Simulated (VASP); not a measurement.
Set up this calculation in VASP 6.6.1, as the native input.

```
Task                               : single point
Functional                         : HSE06
Potentials or basis                : VASP PAW PBE potentials, release 64 (Ti_sv, O)
Cutoff                             : 520 eV
k mesh                             : 6 × 6 × 6
Occupations                        : gaussian, width 0.01 eV
Spin                               : no spin polarisation
Dipole correction                  : no
Grid for exact exchange (PRECFOCK) : Normal
Further INCAR settings             : ALGO = Normal; EDIFF = 1e-06; NBANDS = 19
Share of exact exchange            : 0.25
Screening parameter                : 0.2079 1/Å
```

TiO2:

```
Ti O
1.0
     0.00000    2.39683    2.39683
     2.52362    0.00000    2.39683
     2.52362    2.39683    0.00000
Ti O
1 2
Direct
  0.00000 0.00000 0.00000
  0.25000 0.25000 0.25000
  0.75000 0.75000 0.75000
```

This cell differs from its parent crystal: uniaxial x strain +5.3%.

The input as run:

POSCAR

```
TiO2
1.0
    0.0000000000      2.3968272404      2.3968272404
    2.5236194014      0.0000000000      2.3968272404
    2.5236194014      2.3968272404      0.0000000000
Ti O
1 2
Direct
    0.0000000000      0.0000000000      0.0000000000
    0.2500000000      0.2500000000      0.2500000000
    0.7500000000      0.7500000000      0.7500000000
```

INCAR.step1

```
SYSTEM = TiO2
  ALGO = Normal
  EDIFF = 1E-5
  ENCUT = 520
  GGA = PE
  ISIF = 2
  ISMEAR = 0
  KPAR = 4
  LASPH = .True.
  LREAL = .False.
  LWAVE = .True.
  NBANDS = 19
  NELM = 80
  PREC = Accurate
  SIGMA = 0.01
```

INCAR.step2

```
SYSTEM = TiO2
  ALGO = Normal
  EDIFF = 1E-6
  ENCUT = 520
  GGA = PE
  HFSCREEN = 0.2079
  ISIF = 2
  ISMEAR = 0
  ISTART = 1
  KPAR = 4
  LASPH = .True.
  LCHARG = .True.
  LHFCALC = .True.
  LREAL = .False.
  LVHAR = .True.
  LWAVE = .False.
  NBANDS = 19
  NELM = 80
  PREC = Accurate
  PRECFOCK = Normal
  SIGMA = 0.01
```

KPOINTS

```
k-points
0
Gamma
  6 6 6
  0 0 0
```

Potentials or basis: VASP PAW PBE potentials, release 64 (Ti_sv, O).

Launch:

```console
$ cat potpaw_PBE.64/Ti_sv/POTCAR potpaw_PBE.64/O/POTCAR > POTCAR
$ cp INCAR.step1 INCAR
$ mpirun -np 4 vasp_std > vasp.out
$ cp INCAR.step2 INCAR
$ mpirun -np 4 vasp_std > vasp.out
```

Results of the run:

* Pressure: -15.4 GPa
* Band gap on the k mesh: 2.15 eV (least direct gap 2.80 eV)

Caveat: the cell differs from its parent crystal (uniaxial x strain +5.3%); the stress differs along the axes, from -34 to -6 GPa; the structure was generated, so it needn't be the stable form of TiO2; the PAW data sets were made with another functional, which shifts forces and pressure a little.

It took 40 min on 4 MPI ranks on Oxide Virtual Turin-like Processor, with other jobs on the host, peak memory 0.24 GiB a rank.
